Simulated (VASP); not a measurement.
Write the native input for VASP 6.6.1 that does the following.

```yaml
Task: single point
Functional: r2SCAN
Potentials_or_basis: VASP PAW PBE potentials, release 64 (Fr_sv, I)
Cutoff: 550 eV
k_mesh: 6 × 6 × 6
Occupations: gaussian, width 0.05 eV
Spin: no spin polarisation
Dipole_correction: no
Further_INCAR_settings: ALGO = Normal; EDIFF = 1e-06; NBANDS = 15
```

The system is FrI.

```
Fr I
1.0
     0.00000    3.91685    3.91685
     3.91685    0.00000    3.91685
     3.91685    3.91685    0.00000
Fr I
1 1
Direct
  0.50000 0.50000 0.50000
  0.00000 0.00000 0.00000
```

The input as run:

POSCAR

```
FrI
1.0
    0.0000000000      3.9168465837      3.9168465837
    3.9168465837      0.0000000000      3.9168465837
    3.9168465837      3.9168465837      0.0000000000
Fr I
1 1
Direct
    0.5000000000      0.5000000000      0.5000000000
    0.0000000000      0.0000000000      0.0000000000
```

INCAR.step1

```
  PREC = Accurate
  ENCUT = 550
  ISMEAR = 0
  SIGMA = 0.05
  LREAL = F
  LASPH = T
  NELM = 120
  NBANDS = 15
  GGA = PE
  ALGO = Normal
  EDIFF = 1E-5
  LWAVE = T
  LCHARG = F
  GGA_COMPAT = F
```

INCAR.step2

```
  PREC = Accurate
  ENCUT = 550
  EDIFF = 1E-6
  ISMEAR = 0
  SIGMA = 0.05
  LREAL = F
  LASPH = T
  NELM = 120
  ALGO = Normal
  ISIF = 2
  LWAVE = F
  LCHARG = F
  METAGGA = R2SCAN
  LMIXTAU = T
  NBANDS = 15
  ISTART = 1
  GGA_COMPAT = F
```

KPOINTS

```
Automatic mesh
0
Gamma
  6 6 6
```

Potentials or basis: VASP PAW PBE potentials, release 64 (Fr_sv, I).

Launch:

```console
$ cat potpaw_PBE.64/Fr_sv/POTCAR potpaw_PBE.64/I/POTCAR > POTCAR
$ cp INCAR.step1 INCAR
$ mpirun -np 1 vasp_std > vasp.out
$ cp INCAR.step2 INCAR
$ mpirun -np 1 vasp_std > vasp.out
```

It gave:

The pressure is 0.4 GPa and the band gap on the k mesh is 4.17 eV.

Caveat: the PAW data sets were made with another functional, which shifts forces and pressure a little; spin-orbit coupling is left out, which moves the levels of the heavy elements.

Wall time 2.1 min on 1 thread of Intel Xeon 8259CL, on a shared host, peak memory 0.31 GiB.
